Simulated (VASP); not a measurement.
# WC (P-6m2) in VASP: single point with r2SCAN+rVV10

Aim: the single point of WC with r2SCAN+rVV10.

Program: VASP 6.6.1. These are calculated values, not measurements. Logs are shortened: lines on timing, memory, paths and dates and some standing lists are left out, and cuts for length are marked.

**1. The cell of the first run**

It takes space group P-6m2 (No. 187, hexagonal). Conventional cell: a = 2.907 Å, b = 2.907 Å, c = 2.833 Å, α = 90.00°, β = 90.00°, γ = 120.00°. W (site symmetry -6m2) has 6 C at 2.20 Å and 8 W at 2.83 to 2.91 Å within 3.0 Å. Within 3.0 Å of C (site symmetry -6m2) lie 6 W at 2.20 Å and 8 C at 2.83 to 2.91 Å.

**2. Single point, r2SCAN+rVV10**

Contents of POSCAR:

```
WC
1.0
    2.9068629653      0.0000000000      0.0000000000
   -1.4534314826      2.5174171732      0.0000000000
    0.0000000000      0.0000000000      2.8334741845
W C
1 1
Direct
    0.0000000000      0.0000000000      0.0000000000
    0.3333333333      0.6666666667      0.5000000000
```

Contents of INCAR.step1:

```
SYSTEM = WC
PREC = Accurate
ENCUT = 660
ISMEAR = 0
SIGMA = 0.1
LREAL = .FALSE.
LASPH = .TRUE.
NELM = 120
NBANDS = 16
GGA = PE
ALGO = Normal
EDIFF = 1E-5
LWAVE = .TRUE.
LCHARG = .FALSE.
GGA_COMPAT = .FALSE.
```

Contents of INCAR.step2:

```
SYSTEM = WC
PREC = Accurate
ENCUT = 660
EDIFF = 1E-6
ISMEAR = 0
SIGMA = 0.1
LREAL = .FALSE.
LASPH = .TRUE.
NELM = 120
ALGO = Normal
ISIF = 2
LWAVE = .FALSE.
LCHARG = .FALSE.
METAGGA = R2SCAN
LMIXTAU = .TRUE.
LUSE_VDW = .TRUE.
IVDW_NL = 2
BPARAM = 11.95
CPARAM = 0.0093
NBANDS = 16
ISTART = 1
GGA_COMPAT = .FALSE.
```

Contents of KPOINTS:

```
regular mesh
0
G
  18 18 14
  0 0 0
```

Potentials or basis: VASP PAW PBE potentials, release 64 (W_sv, C).

Started as:

```sh
$ cat potpaw_PBE.64/W_sv/POTCAR potpaw_PBE.64/C/POTCAR > POTCAR
$ cp INCAR.step1 INCAR
$ mpirun -np 1 vasp_std > vasp.out
$ cp INCAR.step2 INCAR
$ mpirun -np 1 vasp_std > vasp.out
```

OUTCAR:

```text
SYSTEM = WC
   PREC = Accurate
   ENCUT = 660
   EDIFF = 1E-6
   ISMEAR = 0
   LREAL = .FALSE.
   LASPH = .TRUE.
   NELM = 120
   ISIF = 2
   METAGGA = R2SCAN
   IVDW_NL = 2
   BPARAM = 11.95
   ISTART = 1

 ion  position               nearest neighbor table
   1  0.000  0.000  0.000-   2 2.20   2 2.20   2 2.20   2 2.20   2 2.20   2 2.20
   2  0.333  0.667  0.500-   1 2.20   1 2.20   1 2.20   1 2.20   1 2.20   1 2.20

  LATTYP: Found a hexagonal cell.
 ALAT       =     2.9068629653
 C/A-ratio  =     0.9747532712

  Lattice vectors:

 A1 = (   2.9068629653,   0.0000000000,   0.0000000000)
 A2 = (  -1.4534314826,   2.5174171732,   0.0000000000)
 A3 = (   0.0000000000,   0.0000000000,   2.8334741845)

Analysis of symmetry for initial positions (statically):
=====================================================================
 Subroutine PRICEL returns:
 Original cell was already a primitive cell.

 Routine SETGRP: Setting up the symmetry group for a
 hexagonal supercell.

 Subroutine GETGRP returns: Found 12 space group operations
 (whereof 12 operations were pure point group operations)
 out of a pool of 24 trial point group operations.

The static configuration has the point symmetry D_3h.

Analysis of symmetry for dynamics (positions and initial velocities):
=====================================================================
 Subroutine PRICEL returns:
 Original cell was already a primitive cell.

 Routine SETGRP: Setting up the symmetry group for a
 hexagonal supercell.

 Subroutine GETGRP returns: Found 12 space group operations
 (whereof 12 operations were pure point group operations)
 out of a pool of 24 trial point group operations.

The dynamic configuration has the point symmetry D_3h.

 Subroutine INISYM returns: Found 12 space group operations
 (whereof 12 operations are pure point group operations),
 and found     1 'primitive' translations

----------------------------------------------------------------------------------------

                                     Primitive cell

  volume of cell :      20.7348

  direct lattice vectors                    reciprocal lattice vectors
     2.906862965  0.000000000  0.000000000     0.344013465  0.198616266  0.000000000
    -1.453431483  2.517417173  0.000000000     0.000000000  0.397232533  0.000000000
     0.000000000  0.000000000  2.833474184     0.000000000  0.000000000  0.352923632

  length of vectors
     2.906862965  2.906862965  2.833474184     0.397232533  0.397232533  0.352923632

  position of ions in fractional coordinates (direct lattice)
     0.000000000  0.000000000  0.000000000
     0.333333333  0.666666667  0.500000000

  ion indices of the primitive-cell ions
   primitive index   ion index
                 1           1
                 2           2

----------------------------------------------------------------------------------------

 KPOINTS: regular mesh

Automatic generation of k-mesh.
 Grid dimensions read from file:
 generate k-points for:   18   18   14

 Generating k-lattice:

  Cartesian coordinates                     Fractional coordinates (reciprocal lattice)
     0.019111859  0.011034237  0.000000000     0.055555556  0.000000000  0.000000000
     0.000000000  0.022068474  0.000000000     0.000000000  0.055555556  0.000000000
     0.000000000  0.000000000  0.025208831     0.000000000  0.000000000  0.071428571

  Length of vectors
     0.022068474  0.022068474  0.025208831

  Shift w.r.t. Gamma in fractional coordinates (k-lattice)
     0.000000000  0.000000000  0.000000000

 Subroutine IBZKPT returns following result:
 ===========================================

 Found    296 irreducible k-points:

 Following reciprocal coordinates:
            Coordinates               Weight
  0.000000  0.000000  0.000000      1.000000
  0.055556 -0.000000  0.000000      6.000000
  0.111111 -0.000000  0.000000      6.000000
  0.166667  0.000000  0.000000      6.000000
  0.222222 -0.000000  0.000000      6.000000
  0.277778 -0.000000  0.000000      6.000000
[... 16 lines left out ...]
  0.333333  0.111111  0.000000     12.000000
  0.388889  0.111111  0.000000     12.000000
 [... further k-points ...]
   k-points           NKPTS =    296   k-points in BZ     NKDIM =    296   number of bands    NBANDS=     16
   number of dos      NEDOS =    301   number of ions     NIONS =      2
   total plane-waves  NPLWV =  13824
   dimension x,y,z NGX =    24 NGY =   24 NGZ =   24
   dimension x,y,z NGXF=    48 NGYF=   48 NGZF=   48
   ions per type =               1   1
   NGX,Y,Z   is equivalent  to a cutoff of  13.73, 13.73, 14.08 a.u.
   NGXF,Y,Z  is equivalent  to a cutoff of  27.45, 27.45, 28.16 a.u.
 SYSTEM =  WC
   PREC   = accura    normal or accurate (medium, high low for compatibility)
   ISTART =      1    job   : 0-new  1-cont  2-samecut
   ICHARG =      0    charge: 1-file 2-atom 10-const
   ISPIN  =      1    spin polarized calculation?
   LNONCOLLINEAR =      F non collinear calculations
   LSORBIT =      F    spin-orbit coupling
   LASPH  =      T    aspherical Exc in radial PAW
   ENCUT  =  660.0 eV  48.51 Ry    6.96 a.u.   6.09  6.09  5.94*2*pi/ulx,y,z
   NELM   =    120;   NELMIN=  2; NELMDL=  0     # of ELM steps
   EDIFF  = 0.1E-05   stopping-criterion for ELM
   LREAL  =      F    real-space projection
   EDIFFG = 0.1E-04   stopping-criterion for IOM
   NSW    =      0    number of steps for IOM
   IBRION =     -1    ionic relax: 0-MD 1-quasi-New 2-CG
   NFREE  =      0    steps in history (QN), initial steepest desc. (CG)
   ISIF   =      2    stress and relaxation
   ISYM   =      2    0-nonsym 1-usesym 2-fastsym
   POTIM  = 0.5000    time-step for ionic-motion
   TEBEG  =    0.0;   TEEND  =   0.0 temperature during run
   PSTRESS=    0.0 pullay stress
   NELECT =      18.0000    total number of electrons
   NUPDOWN=      -1.0000    fix difference up-down
   EMIN   =  10.00;   EMAX   =-10.00  energy-range for DOS
   EFERMI =   0.00;   METHOD = LEGACY
   ISMEAR =     0;   SIGMA  =   0.10  broadening in eV -4-tet -1-fermi 0-gaus
   EFERMI_NEDOS =   21; number of points for ismear=-14 and -15
   IALGO  =     38    algorithm
   IMIX   =      4    mixing-type and parameters
     AMIX     =   0.40;   BMIX     =  1.00
     AMIX_MAG =   1.60;   BMIX_MAG =  1.00
  volume/ion in A,a.u.               =      10.37        69.96
  Fermi-wavevector in a.u.,A,eV,Ry     =   1.561706  2.951197 33.183605  2.438926
  Thomas-Fermi vector in A             =   2.664732
   LORBIT       =      0    0 simple, 1 ext, 2 COOP (PROOUT), +10 PAW based schemes
   METAGGA = R2SCAN    functional components
   LHFCALC =     F    Hartree Fock is set to
   AEXX    =    0.0000 exact exchange contribution
   IVDW_NL    =     2    kernel type
   BPARAM     =11.9500
   IVDW    =     0    specifies the selected vdW correction
   LEPSILON=     F    determine dielectric tensor
   LRPA    =     F    only Hartree local field effects (RPA)
 non-spin polarized calculation
 Gauss-broadening in eV      SIGMA  =   0.10
  energy-cutoff  :      660.00
  volume of cell :       20.73
 maximum number of plane-waves:       819
   NGX = 13   NGY = 13   NGZ = 11

 number of electron      18.0000001 magnetization

 Free energy of the ion-electron system (eV)
  ---------------------------------------------------
  ext. energy  EPLUGINS =         0.00000000
  ---------------------------------------------------
  free energy    TOTEN  =       -61.38242707 eV

  energy without entropy =      -61.38102375  energy(sigma->0) =      -61.38172541

 E-fermi :  10.9515     XC(G=0): -14.9953

 val. band max:       10.9341435092   @ k =   0.0556  -0.0000   0.2857
 cond. band min:      10.9594439201   @ k =   0.0556  -0.0000   0.2143
 fundamental gap:      0.0253004109
 Fermi energy:        10.9514505952

 k-point     1 :       0.0000    0.0000    0.0000
  band No.  band energies     occupation
      1     -64.9570      2.00000
      2     -28.2627      2.00000
      3     -28.1589      2.00000
      4     -28.1589      2.00000
      5      -4.2874      2.00000
      6       6.4690      2.00000
[... 8 lines left out ...]
     15      26.2275      0.00000
     16      28.5430      0.00000

 k-point     2 :       0.0556   -0.0000    0.0000
  band No.  band energies     occupation
      1     -64.9550      2.00000
      2     -28.2592      2.00000
      3     -28.1866      2.00000
      4     -28.1652      2.00000
      5      -4.2033      2.00000
      6       6.5039      2.00000
[... 8 lines left out ...]
     15      26.0189      0.00000
     16      28.7257      0.00000

 k-point     3 :       0.1111   -0.0000    0.0000
  band No.  band energies     occupation
      1     -64.9493      2.00000
      2     -28.2656      2.00000
      3     -28.2490      2.00000
      4     -28.1830      2.00000
      5      -3.9575      2.00000
      6       6.4821      2.00000
[... 8 lines left out ...]
     15      25.6828      0.00000
     16      29.2518      0.00000

 k-point     4 :       0.1667    0.0000    0.0000
  band No.  band energies     occupation
      1     -64.9406      2.00000
      2     -28.3850      2.00000
      3     -28.2333      2.00000
      4     -28.2102      2.00000
      5      -3.5697      2.00000
      6       6.0828      2.00000
[... 8 lines left out ...]
     15      25.5119      0.00000
     16      30.0624      0.00000

 k-point     5 :       0.2222   -0.0000    0.0000
  band No.  band energies     occupation
      1     -64.9299      2.00000
      2     -28.5288      2.00000
      3     -28.2433      2.00000
      4     -28.2140      2.00000
      5      -3.0708      2.00000
      6       5.4996      2.00000
[... 8 lines left out ...]
     15      25.6680      0.00000
     16      30.3146      0.00000

 k-point     6 :       0.2778   -0.0000    0.0000
  band No.  band energies     occupation
      1     -64.9185      2.00000
      2     -28.6787      2.00000
      3     -28.2784      2.00000
      4     -28.1933      2.00000
      5      -2.5028      2.00000
      6       4.9170      2.00000
[... 8 lines left out ...]
     15      26.2451      0.00000
     16      29.6545      0.00000
[... 267 lines left out ...]
 k-point    21 :       0.2222    0.1111    0.0000
  band No.  band energies     occupation
      1     -64.9151      2.00000
      2     -28.6939      2.00000
      3     -28.3212      2.00000
      4     -28.1870      2.00000
      5      -2.3074      2.00000
      6       4.8298      2.00000
[... 8 lines left out ...]
     15      26.3717      0.00000
     16      29.4629      0.00000

 k-point    22 :       0.2778    0.1111    0.0000
  band No.  band energies     occupation
      1     -64.9050      2.00000
      2     -28.8130      2.00000
      3     -28.3631      2.00000
      4     -28.1687      2.00000
      5      -1.7352      2.00000
      6       4.3819      2.00000
[... 8 lines left out ...]
     15      27.0558      0.00000
     16      28.4286      0.00000

 k-point    23 :       0.3333    0.1111    0.0000
  band No.  band energies     occupation
      1     -64.8968      2.00000
      2     -28.9086      2.00000
      3     -28.3972      2.00000
      4     -28.1538      2.00000
      5      -1.2159      2.00000
      6       4.0260      2.00000
[... 8 lines left out ...]
     15      26.5205      0.00000
     16      28.7683      0.00000

 k-point    24 :       0.3889    0.1111    0.0000
  band No.  band energies     occupation
      1     -64.8914      2.00000
      2     -28.9703      2.00000
      3     -28.4194      2.00000
      4     -28.1440      2.00000
      5      -0.8399      2.00000
      6       3.7912      2.00000
[... 8 lines left out ...]
     15      25.6575      0.00000
     16      29.5040      0.00000

 [... further k-points ...]

------------------------ aborting loop because EDIFF is reached ----------------------------------------

  FORCE on cell =-STRESS in cart. coord.  units (eV):
  Direction    XX          YY          ZZ          XY          YZ          ZX
  --------------------------------------------------------------------------------------
  -------------------------------------------------------------------------------------
  Total        0.2731143      0.2731143      0.3109332      0.0000000      0.0000000     -0.0000000
  in kB       21.1035759     21.1035759     24.0258478      0.0000000      0.0000000     -0.0000000
  external PRESSURE =      22.0776665 kB  Pullay stress =       0.0000000 kB

 VOLUME and BASIS-vectors are now :
 -----------------------------------------------------------------------------
  energy-cutoff  :      660.00
  volume of cell :       20.73
      direct lattice vectors                 reciprocal lattice vectors
     2.906862965  0.000000000  0.000000000     0.344013465  0.198616266  0.000000000
    -1.453431483  2.517417173  0.000000000     0.000000000  0.397232533  0.000000000
     0.000000000  0.000000000  2.833474184     0.000000000  0.000000000  0.352923632

 POSITION                                       TOTAL-FORCE (eV/Angst)
 -----------------------------------------------------------------------------------
      0.00000      0.00000      0.00000        -0.000000      0.000000      0.000000
     -0.00000      1.67828      1.41674         0.000000     -0.000000      0.000000
 -----------------------------------------------------------------------------------
    total drift:                               -0.000000      0.000000     -0.000000

  FREE ENERGIE OF THE ION-ELECTRON SYSTEM (eV)
  ---------------------------------------------------
  free  energy   TOTEN  =       -61.3824270656 eV

  energy  without entropy=      -61.3810237453  energy(sigma->0) =      -61.38172541
```

Run time: 3.5 min. Hardware: 1 thread of Intel Xeon 8481C, shared host; peak memory 0.33 GiB.

What came out:

* Free energy: -61.3824 eV
* Pressure: 2.2 GPa
* Band gap on the k mesh: zero (bands 9 and 10 overlap by 1.32 eV)

Stress tensor (GPa, compression positive):
```
2.11 0.00 0.00
0.00 2.11 0.00
0.00 0.00 2.40
```

Levels at points of the mesh, in eV from the Fermi level:
| k point | band 5 | band 6 | band 7 | band 8 | band 9 | band 10 | band 11 | band 12 | band 13 | band 14 |
| --- | --- | --- | --- | --- | --- | --- | --- | --- | --- | --- |
| (0.00, 0.00, 0.00) | -15.24 | -4.48 | -3.48 | -3.48 | 0.13 | 3.45 | 3.45 | 6.00 | 6.00 | 6.80 |
| (0.50, 0.00, 0.00) | -11.82 | -7.33 | -3.73 | -3.69 | -0.50 | 2.53 | 4.77 | 5.14 | 7.32 | 10.18 |
| (0.00, 0.00, 0.50) | -11.11 | -9.01 | -2.09 | -2.09 | -0.56 | -0.56 | 3.87 | 4.86 | 4.86 | 10.59 |
| (0.50, 0.00, 0.50) | -12.01 | -6.72 | -4.48 | -4.36 | 0.23 | 4.64 | 5.53 | 7.01 | 9.71 | 10.78 |

Caveat: the PAW data sets were made with another functional, which shifts forces and pressure a little; spin-orbit coupling is left out, which moves the levels of the heavy elements.

The gap in the log of VASP goes by the Fermi energy; the results here count the filled bands.